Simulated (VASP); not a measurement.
# Na3GeBH2 (P4mm) in VASP: single point with PBE

Aim: the single point of Na3GeBH2 with PBE.

Everything below comes from runs of VASP 6.6.1. Logs are shortened: lines on timing, memory, paths and dates and some standing lists are left out, and cuts for length are marked.

### 1 The cell of the first run

The structure is tetragonal, space group P4mm (No. 99). The conventional cell has a = 5.641 Å, b = 5.641 Å, c = 5.939 Å, α = 90.00°, β = 90.00°, γ = 90.00°. Within 4.0 Å of Na (site symmetry 2mm) lie 2 B at 2.82 Å and 2 Ge at 2.85 Å and 4 H at 3.01 to 3.12 Å and 6 Na at 3.82 to 3.99 Å. Within 3.9 Å of Na (site symmetry 4mm) lie 2 Ge at 2.94 to 3.00 Å and 4 Na at 3.82 Å. Within 3.8 Å of Ge (site symmetry 4mm) lie 6 Na at 2.85 to 3.00 Å. Within 1.6 Å of B (site symmetry 4mm) lie 2 H at 1.19 Å. H (site symmetry 4mm) has 1 B at 1.19 Å within 1.6 Å. H (site symmetry 4mm) has 1 B at 1.19 Å within 1.6 Å.

The cell was generated, and may not be a known phase.

### 2 Single point, PBE

The input, INCAR:

```
  PREC = Accurate
  ENCUT = 500
  EDIFF = 1E-6
  ISMEAR = 0
  SIGMA = 0.15
  LREAL = F
  LASPH = T
  NELM = 120
  ALGO = Normal
  ISIF = 2
  LWAVE = F
  LCHARG = F
  GGA = PE
  NBANDS = 29
  GGA_COMPAT = F
```

The input, KPOINTS:

```
Automatic mesh
0
Gamma
  3 3 2
```

The input, POSCAR:

```
Na3GeBH2
1.0
    5.6408041881      0.0000000000      0.0000000000
    0.0000000000      5.6408041881      0.0000000000
    0.0000000000      0.0000000000      5.9387928741
Na Ge B H
3 1 1 2
Direct
    0.0000000000      0.5000000000      0.1711504963
    0.5000000000      0.0000000000      0.1711504963
    0.0000000000      0.0000000000      0.6060843169
    0.0000000000      0.0000000000      0.1017195255
    0.5000000000      0.5000000000      0.1458737388
    0.5000000000      0.5000000000      0.9463279555
    0.5000000000      0.5000000000      0.3457708407
```

Potentials or basis: VASP PAW PBE potentials, release 64 (Na_pv, Ge_d, B, H).

Launch:

```bash
$ cat potpaw_PBE.64/Na_pv/POTCAR potpaw_PBE.64/Ge_d/POTCAR potpaw_PBE.64/B/POTCAR potpaw_PBE.64/H/POTCAR > POTCAR
$ mpirun -np 1 vasp_std > vasp.out
```

OUTCAR:

```text
PREC = Accurate
   ENCUT = 500
   EDIFF = 1E-6
   ISMEAR = 0
   LREAL = F
   LASPH = T
   NELM = 120
   ISIF = 2
   GGA = PE

 ion  position               nearest neighbor table
   1  0.000  0.500  0.171-   4 2.85   4 2.85
   2  0.500  0.000  0.171-   4 2.85   4 2.85
   3  0.000  0.000  0.606-
   4  0.000  0.000  0.102-   1 2.85   2 2.85   1 2.85   2 2.85
   5  0.500  0.500  0.146-   6 1.19   7 1.19
   6  0.500  0.500  0.946-   5 1.19
   7  0.500  0.500  0.346-   5 1.19

  LATTYP: Found a simple tetragonal cell.
 ALAT       =     5.6408041881
 C/A-ratio  =     1.0528273409

  Lattice vectors:

 A1 = (   5.6408041881,   0.0000000000,   0.0000000000)
 A2 = (   0.0000000000,   5.6408041881,   0.0000000000)
 A3 = (   0.0000000000,   0.0000000000,   5.9387928741)

Analysis of symmetry for initial positions (statically):
=====================================================================
 Subroutine PRICEL returns:
 Original cell was already a primitive cell.

 Routine SETGRP: Setting up the symmetry group for a
 simple tetragonal supercell.

 Subroutine GETGRP returns: Found  8 space group operations
 (whereof  8 operations were pure point group operations)
 out of a pool of 16 trial point group operations.

The static configuration has the point symmetry C_4v.

Analysis of symmetry for dynamics (positions and initial velocities):
=====================================================================
 Subroutine PRICEL returns:
 Original cell was already a primitive cell.

 Routine SETGRP: Setting up the symmetry group for a
 simple tetragonal supercell.

 Subroutine GETGRP returns: Found  8 space group operations
 (whereof  8 operations were pure point group operations)
 out of a pool of 16 trial point group operations.

The dynamic configuration has the point symmetry C_4v.

 Subroutine INISYM returns: Found  8 space group operations
 (whereof  8 operations are pure point group operations),
 and found     1 'primitive' translations

----------------------------------------------------------------------------------------

                                     Primitive cell

[... 79 lines left out ...]
   ENCUT  =  500.0 eV  36.75 Ry    6.06 a.u.  10.28 10.28 10.83*2*pi/ulx,y,z
   NELM   =    120;   NELMIN=  2; NELMDL= -5     # of ELM steps
   EDIFF  = 0.1E-05   stopping-criterion for ELM
   LREAL  =      F    real-space projection
   EDIFFG = 0.1E-04   stopping-criterion for IOM
   NSW    =      0    number of steps for IOM
   IBRION =     -1    ionic relax: 0-MD 1-quasi-New 2-CG
   NFREE  =      0    steps in history (QN), initial steepest desc. (CG)
   ISIF   =      2    stress and relaxation
   ISYM   =      2    0-nonsym 1-usesym 2-fastsym
   POTIM  = 0.5000    time-step for ionic-motion
   TEBEG  =    0.0;   TEEND  =   0.0 temperature during run
   PSTRESS=    0.0 pullay stress
   NELECT =      40.0000    total number of electrons
   NUPDOWN=      -1.0000    fix difference up-down
   EMIN   =  10.00;   EMAX   =-10.00  energy-range for DOS
   EFERMI =   0.00;   METHOD = LEGACY
   ISMEAR =     0;   SIGMA  =   0.15  broadening in eV -4-tet -1-fermi 0-gaus
   EFERMI_NEDOS =   21; number of points for ismear=-14 and -15
   IALGO  =     38    algorithm
   IMIX   =      4    mixing-type and parameters
     AMIX     =   0.40;   BMIX     =  1.00
     AMIX_MAG =   1.60;   BMIX_MAG =  1.00
  volume/ion in A,a.u.               =      26.99       182.17
  Fermi-wavevector in a.u.,A,eV,Ry     =   0.975667  1.843742 12.951729  0.951925
  Thomas-Fermi vector in A             =   2.106224
   LORBIT       =      0    0 simple, 1 ext, 2 COOP (PROOUT), +10 PAW based schemes
   GGA     = PE    functional components
   LHFCALC =     F    Hartree Fock is set to
   AEXX    =    0.0000 exact exchange contribution
   IVDW    =     0    specifies the selected vdW correction
   LEPSILON=     F    determine dielectric tensor
   LRPA    =     F    only Hartree local field effects (RPA)
 non-spin polarized calculation
 Gauss-broadening in eV      SIGMA  =   0.15
  energy-cutoff  :      500.00
  volume of cell :      188.96
 maximum number of plane-waves:      4816
 NGX is ok and might be reduce to    42

 number of electron      39.9999928 magnetization

 Free energy of the ion-electron system (eV)
  ---------------------------------------------------
  ext. energy  EPLUGINS =         0.00000000
  ---------------------------------------------------
  free energy    TOTEN  =       -19.03921297 eV

  energy without entropy =      -19.00715252  energy(sigma->0) =      -19.02318275

 E-fermi :  -0.1072     XC(G=0):  -6.3856

 val. band max:       -0.1890400620   @ k =   0.3333   0.3333   0.0000
 cond. band min:      -0.0306728331   @ k =   0.3333   0.0000   0.0000
 fundamental gap:      0.1583672289
 Fermi energy:        -0.1072151789

 k-point     1 :       0.0000    0.0000    0.0000
  band No.  band energies     occupation
      1     -24.6423      2.00000
      2     -24.6423      2.00000
      3     -24.5321      2.00000
      4     -24.0132      2.00000
      5     -24.0019      2.00000
      6     -23.9777      2.00000
[... 181 lines left out ...]
     28       5.4449      0.00000
     29       6.0182      0.00000

------------------------ aborting loop because EDIFF is reached ----------------------------------------

  FORCE on cell =-STRESS in cart. coord.  units (eV):
  Direction    XX          YY          ZZ          XY          YZ          ZX
  --------------------------------------------------------------------------------------
  -------------------------------------------------------------------------------------
  Total       -0.2922394     -0.2922394     -0.3044696      0.0000000      0.0000000      0.0000000
  in kB       -2.4778162     -2.4778162     -2.5815129      0.0000000      0.0000000      0.0000000
  external PRESSURE =      -2.5123818 kB  Pullay stress =       0.0000000 kB

 VOLUME and BASIS-vectors are now :
 -----------------------------------------------------------------------------
  energy-cutoff  :      500.00
  volume of cell :      188.96
      direct lattice vectors                 reciprocal lattice vectors
     5.640804188  0.000000000  0.000000000     0.177279687  0.000000000  0.000000000
     0.000000000  5.640804188  0.000000000     0.000000000  0.177279687  0.000000000
     0.000000000  0.000000000  5.938792874     0.000000000  0.000000000  0.168384387

 POSITION                                       TOTAL-FORCE (eV/Angst)
 -----------------------------------------------------------------------------------
      0.00000      2.82040      1.01643         0.000000      0.000000     -0.024750
      2.82040      0.00000      1.01643         0.000000      0.000000     -0.024750
      0.00000      0.00000      3.59941        -0.000000      0.000000      0.059623
      0.00000      0.00000      0.60409         0.000000     -0.000000     -0.057194
      2.82040      2.82040      0.86631        -0.000000      0.000000      0.048949
      2.82040      2.82040      5.62005         0.000000      0.000000      0.046141
      2.82040      2.82040      2.05346         0.000000      0.000000     -0.048019
 -----------------------------------------------------------------------------------
    total drift:                                0.000000      0.000000     -0.001754

  FREE ENERGIE OF THE ION-ELECTRON SYSTEM (eV)
  ---------------------------------------------------
  free  energy   TOTEN  =       -19.0392129688 eV

  energy  without entropy=      -19.0071525247  energy(sigma->0) =      -19.02318275
```

OSZICAR:

```text
N       E                     dE             d eps       ncg     rms          rms(c)
DAV:   1     0.340611829234E+03    0.34061E+03   -0.18478E+04   378   0.184E+03
DAV:   2     0.237674899924E+02   -0.31684E+03   -0.31093E+03   353   0.521E+02
DAV:   3    -0.191942245189E+02   -0.42962E+02   -0.42738E+02   432   0.159E+02
DAV:   4    -0.213220053898E+02   -0.21278E+01   -0.21247E+01   383   0.370E+01
DAV:   5    -0.213782966690E+02   -0.56291E-01   -0.56288E-01   401   0.608E+00    0.682E+00
DAV:   6    -0.208663928644E+02    0.51190E+00   -0.31853E+01   363   0.771E+00    0.625E+00
DAV:   7    -0.192768596653E+02    0.15895E+01   -0.50670E+00   404   0.567E+00    0.300E+00
DAV:   8    -0.191702779658E+02    0.10658E+00   -0.33677E+00   426   0.105E+01    0.198E+00
DAV:   9    -0.190525914649E+02    0.11769E+00   -0.21851E+00   463   0.354E+00    0.922E-01
DAV:  10    -0.190379645833E+02    0.14627E-01   -0.71928E-02   428   0.171E+00    0.454E-01
DAV:  11    -0.190373600167E+02    0.60457E-03   -0.72585E-02   383   0.799E-01    0.126E-01
DAV:  12    -0.190386954537E+02   -0.13354E-02   -0.55311E-03   368   0.861E-01    0.426E-02
DAV:  13    -0.190390917854E+02   -0.39633E-03   -0.63408E-04   368   0.597E-01    0.230E-02
DAV:  14    -0.190392029196E+02   -0.11113E-03   -0.25884E-04   448   0.192E-01    0.629E-03
DAV:  15    -0.190392116447E+02   -0.87251E-05   -0.43317E-05   463   0.184E-01    0.355E-03
DAV:  16    -0.190392127038E+02   -0.10592E-05   -0.10574E-05   432   0.624E-02    0.306E-03
DAV:  17    -0.190392129688E+02   -0.26501E-06   -0.49998E-06   334   0.221E-02
   1 F= -.19039213E+02 E0= -.19023183E+02  d E =-.320604E-01
```

stdout:

```text
POSCAR found type information on POSCAR NaGeB H
 POSCAR found :  4 types and       7 ions
 scaLAPACK will be used
 LDA part: xc-table for (Slater+PW92), standard interpolation
 POSCAR, INCAR and KPOINTS ok, starting setup
 FFT: planning ... GRIDC
 FFT: planning ... GRID_SOFT
 FFT: planning ... GRID
 WAVECAR not read
 entering main loop
```

Run time: 47 s. Hardware: 1 thread of Intel Xeon 8481C, shared host; peak memory 0.29 GiB.

Results:

- Free energy: -19.0392 eV
- Pressure: -0.3 GPa
- Largest force: 0.060 eV/Å
- Band gap on the k mesh: 0.16 eV (least direct gap 0.31 eV)

Forces in eV/Å, atoms in the order of the input:
```
Na   0.000  0.000 -0.025
Na   0.000  0.000 -0.025
Na   0.000  0.000  0.060
Ge   0.000  0.000 -0.057
B    0.000  0.000  0.049
H    0.000  0.000  0.046
H    0.000  0.000 -0.048
```

Levels at points of the mesh, in eV from the valence-band top:
```
           k point  band 18  band 19  band 20  band 21  band 22  band 23
(0.00, 0.00, 0.00)    -0.81    -0.81    -0.11     0.84     1.46     1.46
(0.00, 0.00, 0.50)    -1.15    -0.73    -0.73     1.49     1.49     3.05
```

Caveat: the k points lie up to 0.53 Å⁻¹ apart. A k mesh can miss the band edges.
